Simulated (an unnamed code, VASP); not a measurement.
Two plane-wave programs on Tc

```xyz
2
Lattice="2.7400 0.0000 0.0000 -1.3700 2.3729 0.0000 0.0000 0.0000 4.3980" Properties=species:S:1:pos:R:3 pbc="T T T"
Tc    0.0000    1.5819    1.0995
Tc    1.3700    0.7910    3.2985
```

Alike in both runs: task relaxation of cell and atoms; functional PBE; k mesh 18 × 18 × 10; occupations gaussian, width 0.05 eV; no spin polarisation.

|  | VASP | unnamed code |
| --- | --- | --- |
| version | VASP 6.6.1 | unnamed code |
| potentials or method | VASP PAW PBE potentials, release 64 (Tc_pv) | scalar-relativistic, plane waves, PAW |
| plane-wave cutoff (eV) | 600 | 600 |
| valence electrons in the cell | 26 | 30 |

```tsv
	VASP	unnamed code	unnamed code less VASP
gap on the k mesh at the Fermi level, each at its own relaxed structure (eV)	none	none	-
relaxed volume (Å³/atom)	14.41	14.43	+0.026
relaxed length of the cell vector where the two differ most in proportion (Å)	4.396	4.401	+0.0045
```

A gap of «none» marks a metal or a gap that the smearing closes. VASP's potentials hold 26 valence electrons a cell and the unnamed code's 30, so a difference there can come from the potentials and not from the codes.

Cost of the runs:

- unnamed code: 59 s of wall time on 1 thread of an Intel Xeon Platinum 8259CL (Skylake/Cascade Lake), started by `dft run input.yaml --threads 1 --pin off --max-ram 2560MiB --backend cpu --events-out ev --progress --plain --runs-dir out`.

Each time is that of a single run on a host shared with other jobs, which can slow it. The unnamed code's time covers its whole relaxation, of 5 steps. The unnamed code was a development build. These times show the scale of the cost.
